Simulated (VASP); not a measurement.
# Pd (Fm-3m) in VASP: single point with PBE

Aim: the single point of Pd with PBE.

Everything below comes from runs of VASP 6.6.1. Logs are shortened: lines on timing, memory, paths and dates and some standing lists are left out, and cuts for length are marked.

## 1. The cell of the first run

Symmetry: Fm-3m, No. 225, cubic system. Conventional cell: a = 3.942 Å, b = 3.942 Å, c = 3.942 Å, α = 90.00°, β = 90.00°, γ = 90.00°. Pd (site symmetry m-3m) has 12 Pd at 2.79 Å within 3.7 Å.

## 2. Single point, PBE

INCAR

```
SYSTEM = Pd
PREC = Accurate
ENCUT = 500
EDIFF = 1E-6
ISMEAR = 0
SIGMA = 0.1
LREAL = .False.
LASPH = .True.
NELM = 120
ALGO = Normal
ISIF = 2
LWAVE = .False.
LCHARG = .True.
GGA = PE
LELF = .True.
LVHAR = .True.
NBANDS = 11
GGA_COMPAT = .False.
```

KPOINTS

```
regular mesh
0
Gamma
  18 18 18
  0 0 0
```

POSCAR

```
Pd
1.0
    0.0000000000      1.9710069629      1.9710069629
    1.9710069629      0.0000000000      1.9710069629
    1.9710069629      1.9710069629      0.0000000000
Pd
1
Direct
    0.0000000000      0.0000000000      0.0000000000
```

Potentials or basis: VASP PAW PBE potentials, release 64 (Pd).

Command:

```bash
cat potpaw_PBE.64/Pd/POTCAR > POTCAR
mpirun -np 1 vasp_std > vasp.out
```

OUTCAR:

```text
SYSTEM = Pd
   PREC = Accurate
   ENCUT = 500
   EDIFF = 1E-6
   ISMEAR = 0
   LREAL = .False.
   LASPH = .True.
   NELM = 120
   ISIF = 2
   GGA = PE

 ion  position               nearest neighbor table
   1  0.000  0.000  0.000-

  LATTYP: Found a face centered cubic cell.
 ALAT       =     3.9420139258

  Lattice vectors:

 A1 = (   0.0000000000,   1.9710069629,   1.9710069629)
 A2 = (   1.9710069629,   0.0000000000,   1.9710069629)
 A3 = (   1.9710069629,   1.9710069629,   0.0000000000)

Analysis of symmetry for initial positions (statically):
=====================================================================
 Subroutine PRICEL returns:
 Original cell was already a primitive cell.

 Routine SETGRP: Setting up the symmetry group for a
 face centered cubic supercell.

 Subroutine GETGRP returns: Found 48 space group operations
 (whereof 48 operations were pure point group operations)
 out of a pool of 48 trial point group operations.

The static configuration has the point symmetry O_h .

Analysis of symmetry for dynamics (positions and initial velocities):
=====================================================================
 Subroutine PRICEL returns:
 Original cell was already a primitive cell.

 Routine SETGRP: Setting up the symmetry group for a
 face centered cubic supercell.

 Subroutine GETGRP returns: Found 48 space group operations
 (whereof 48 operations were pure point group operations)
 out of a pool of 48 trial point group operations.

The dynamic configuration has the point symmetry O_h .

 Subroutine INISYM returns: Found 48 space group operations
 (whereof 48 operations are pure point group operations),
 and found     1 'primitive' translations

----------------------------------------------------------------------------------------

                                     Primitive cell

  volume of cell :      15.3142

  direct lattice vectors                    reciprocal lattice vectors
     0.000000000  1.971006963  1.971006963    -0.253677440  0.253677440  0.253677440
     1.971006963  0.000000000  1.971006963     0.253677440 -0.253677440  0.253677440
     1.971006963  1.971006963  0.000000000     0.253677440  0.253677440 -0.253677440

  length of vectors
     2.787424778  2.787424778  2.787424778     0.439382214  0.439382214  0.439382214

  position of ions in fractional coordinates (direct lattice)
     0.000000000  0.000000000  0.000000000

  ion indices of the primitive-cell ions
   primitive index   ion index
                 1           1

----------------------------------------------------------------------------------------

 KPOINTS: regular mesh

Automatic generation of k-mesh.
 Grid dimensions read from file:
 generate k-points for:   18   18   18

 Generating k-lattice:

  Cartesian coordinates                     Fractional coordinates (reciprocal lattice)
    -0.014093191  0.014093191  0.014093191     0.055555556  0.000000000  0.000000000
     0.014093191 -0.014093191  0.014093191     0.000000000  0.055555556  0.000000000
     0.014093191  0.014093191 -0.014093191     0.000000000  0.000000000  0.055555556

  Length of vectors
     0.024410123  0.024410123  0.024410123

  Shift w.r.t. Gamma in fractional coordinates (k-lattice)
     0.000000000  0.000000000  0.000000000

 Subroutine IBZKPT returns following result:
 ===========================================

 Found    195 irreducible k-points:

 Following reciprocal coordinates:
            Coordinates               Weight
  0.000000  0.000000  0.000000      1.000000
  0.055556  0.000000  0.000000      8.000000
  0.111111  0.000000  0.000000      8.000000
  0.166667  0.000000  0.000000      8.000000
  0.222222  0.000000  0.000000      8.000000
  0.277778  0.000000  0.000000      8.000000
[... 16 lines left out ...]
 -0.277778  0.055556  0.000000     24.000000
 -0.222222  0.055556  0.000000     24.000000
 [... further k-points ...]
   k-points           NKPTS =    195   k-points in BZ     NKDIM =    195   number of bands    NBANDS=     11
   number of dos      NEDOS =    301   number of ions     NIONS =      1
   total plane-waves  NPLWV =   8000
   dimension x,y,z NGX =    20 NGY =   20 NGZ =   20
   dimension x,y,z NGXF=    40 NGYF=   40 NGZF=   40
   ions per type =               1
   NGX,Y,Z   is equivalent  to a cutoff of  11.93, 11.93, 11.93 a.u.
   NGXF,Y,Z  is equivalent  to a cutoff of  23.86, 23.86, 23.86 a.u.
 SYSTEM =  Pd
   PREC   = accura    normal or accurate (medium, high low for compatibility)
   ISTART =      0    job   : 0-new  1-cont  2-samecut
   ICHARG =      2    charge: 1-file 2-atom 10-const
   ISPIN  =      1    spin polarized calculation?
   LNONCOLLINEAR =      F non collinear calculations
   LSORBIT =      F    spin-orbit coupling
   LASPH  =      T    aspherical Exc in radial PAW
   ENCUT  =  500.0 eV  36.75 Ry    6.06 a.u.   5.08  5.08  5.08*2*pi/ulx,y,z
   NELM   =    120;   NELMIN=  2; NELMDL= -5     # of ELM steps
   EDIFF  = 0.1E-05   stopping-criterion for ELM
   LREAL  =      F    real-space projection
   EDIFFG = 0.1E-04   stopping-criterion for IOM
   NSW    =      0    number of steps for IOM
   IBRION =     -1    ionic relax: 0-MD 1-quasi-New 2-CG
   NFREE  =      0    steps in history (QN), initial steepest desc. (CG)
   ISIF   =      2    stress and relaxation
   ISYM   =      2    0-nonsym 1-usesym 2-fastsym
   POTIM  = 0.5000    time-step for ionic-motion
   TEBEG  =    0.0;   TEEND  =   0.0 temperature during run
   PSTRESS=    0.0 pullay stress
   NELECT =      10.0000    total number of electrons
   NUPDOWN=      -1.0000    fix difference up-down
   EMIN   =  10.00;   EMAX   =-10.00  energy-range for DOS
   EFERMI =   0.00;   METHOD = LEGACY
   ISMEAR =     0;   SIGMA  =   0.10  broadening in eV -4-tet -1-fermi 0-gaus
   EFERMI_NEDOS =   21; number of points for ismear=-14 and -15
   IALGO  =     38    algorithm
   IMIX   =      4    mixing-type and parameters
     AMIX     =   0.40;   BMIX     =  1.00
     AMIX_MAG =   1.60;   BMIX_MAG =  1.00
  volume/ion in A,a.u.               =      15.31       103.35
  Fermi-wavevector in a.u.,A,eV,Ry     =   1.420289  2.683957 27.445950  2.017220
  Thomas-Fermi vector in A             =   2.541220
   LORBIT       =      0    0 simple, 1 ext, 2 COOP (PROOUT), +10 PAW based schemes
   GGA     = PE    functional components
   LHFCALC =     F    Hartree Fock is set to
   AEXX    =    0.0000 exact exchange contribution
   IVDW    =     0    specifies the selected vdW correction
   LEPSILON=     F    determine dielectric tensor
   LRPA    =     F    only Hartree local field effects (RPA)
 non-spin polarized calculation
 Gauss-broadening in eV      SIGMA  =   0.10
  energy-cutoff  :      500.00
  volume of cell :       15.31
 maximum number of plane-waves:       397
   NGX = 11   NGY = 11   NGZ = 11

 number of electron      10.0000000 magnetization

 number of electron       9.9999995 magnetization

 Free energy of the ion-electron system (eV)
  ---------------------------------------------------
  ext. energy  EPLUGINS =         0.00000000
  ---------------------------------------------------
  free energy    TOTEN  =        -5.22591681 eV

  energy without entropy =       -5.21368868  energy(sigma->0) =       -5.21980274

 E-fermi :   9.1563     XC(G=0): -12.9519

 val. band max:        9.1549244597   @ k =  -0.4444   0.3889   0.1111
 cond. band min:       9.1622928318   @ k =  -0.3889   0.3889   0.0556
 fundamental gap:      0.0073683721
 Fermi energy:         9.1562945118

 k-point     1 :       0.0000    0.0000    0.0000
  band No.  band energies     occupation
      1       2.3095      2.00000
      2       6.4881      2.00000
      3       6.4881      2.00000
      4       6.4881      2.00000
      5       8.0026      2.00000
      6       8.0026      2.00000
      7      26.3296      0.00000
      8      30.8939      0.00000
      9      30.8939      0.00000
     10      30.8939      0.00000
     11      35.4821      0.00000

 k-point     2 :       0.0556    0.0000    0.0000
  band No.  band energies     occupation
      1       2.4183      2.00000
      2       6.4506      2.00000
      3       6.5252      2.00000
      4       6.5252      2.00000
      5       7.9850      2.00000
      6       7.9850      2.00000
      7      26.4371      0.00000
      8      30.1329      0.00000
      9      31.0113      0.00000
     10      31.0113      0.00000
     11      35.5922      0.00000

 k-point     3 :       0.1111    0.0000    0.0000
  band No.  band energies     occupation
      1       2.7332      2.00000
      2       6.3571      2.00000
      3       6.6221      2.00000
      4       6.6221      2.00000
      5       7.9484      2.00000
      6       7.9484      2.00000
      7      26.6541      0.00000
      8      28.6109      0.00000
      9      31.3418      0.00000
     10      31.3418      0.00000
     11      36.0608      0.00000

 k-point     4 :       0.1667    0.0000    0.0000
  band No.  band energies     occupation
      1       3.2102      2.00000
      2       6.2700      2.00000
      3       6.7306      2.00000
      4       6.7306      2.00000
      5       7.9441      2.00000
      6       7.9441      2.00000
      7      26.1579      0.00000
      8      27.5646      0.00000
      9      31.8111      0.00000
     10      31.8111      0.00000
     11      35.0003      0.00000
[... 239 lines left out ...]
 k-point    22 :      -0.3333    0.0556    0.0000
  band No.  band energies     occupation
      1       4.3202      2.00000
      2       6.5706      2.00000
      3       6.6483      2.00000
      4       7.5876      2.00000
      5       8.4989      2.00000
      6       9.1998      0.53801
      7      19.7013      0.00000
      8      26.3962      0.00000
      9      29.8465      0.00000
     10      31.8936      0.00000
     11      34.8658      0.00000

 k-point    23 :      -0.2778    0.0556    0.0000
  band No.  band energies     occupation
      1       4.2690      2.00000
      2       6.6294      2.00000
      3       6.7537      2.00000
      4       6.8491      2.00000
      5       8.1653      2.00000
      6       8.7367      2.00000
      7      21.7286      0.00000
      8      26.8737      0.00000
      9      30.4475      0.00000
     10      33.2827      0.00000
     11      33.9538      0.00000

 k-point    24 :      -0.2222    0.0556    0.0000
  band No.  band energies     occupation
      1       3.9811      2.00000
      2       6.2831      2.00000
      3       6.7965      2.00000
      4       6.8277      2.00000
      5       7.8944      2.00000
      6       8.3882      2.00000
      7      23.7781      0.00000
      8      27.2672      0.00000
      9      30.9206      0.00000
     10      33.3884      0.00000
     11      33.6978      0.00000

 [... further k-points ...]

------------------------ aborting loop because EDIFF is reached ----------------------------------------

  FORCE on cell =-STRESS in cart. coord.  units (eV):
  Direction    XX          YY          ZZ          XY          YZ          ZX
  --------------------------------------------------------------------------------------
  -------------------------------------------------------------------------------------
  Total       -0.0210176     -0.0210176     -0.0210176     -0.0000000      0.0000000     -0.0000000
  in kB       -2.1988714     -2.1988714     -2.1988714     -0.0000000      0.0000000     -0.0000000
  external PRESSURE =      -2.1988714 kB  Pullay stress =       0.0000000 kB

 VOLUME and BASIS-vectors are now :
 -----------------------------------------------------------------------------
  energy-cutoff  :      500.00
  volume of cell :       15.31
      direct lattice vectors                 reciprocal lattice vectors
     0.000000000  1.971006963  1.971006963    -0.253677440  0.253677440  0.253677440
     1.971006963  0.000000000  1.971006963     0.253677440 -0.253677440  0.253677440
     1.971006963  1.971006963  0.000000000     0.253677440  0.253677440 -0.253677440

 POSITION                                       TOTAL-FORCE (eV/Angst)
 -----------------------------------------------------------------------------------
      0.00000      0.00000      0.00000         0.000000      0.000000      0.000000
 -----------------------------------------------------------------------------------
    total drift:                                0.000000      0.000000      0.000000

  FREE ENERGIE OF THE ION-ELECTRON SYSTEM (eV)
  ---------------------------------------------------
  free  energy   TOTEN  =        -5.2259168103 eV

  energy  without entropy=       -5.2136886797  energy(sigma->0) =       -5.21980274
```

It used 22 s of CPU time on 1 thread of Intel Xeon 8481C, with other jobs on the host.

Results:

```yaml
Free_energy: -5.2259 eV
Pressure: -0.2 GPa
Band_gap_on_the_k_mesh: zero (bands 5 and 6 overlap by 1.48 eV)
```

Levels at points of the mesh, in eV from the Fermi level:
```tsv
k point	band 3	band 4	band 5	band 6	band 7	band 8
(0.00, 0.00, 0.00)	-2.67	-2.67	-1.15	-1.15	17.17	21.74
(0.50, 0.00, 0.00)	-2.71	-0.02	-0.02	1.10	7.03	16.52
(0.50, 0.50, 0.00)	-0.05	0.27	0.27	3.36	10.39	13.01
```
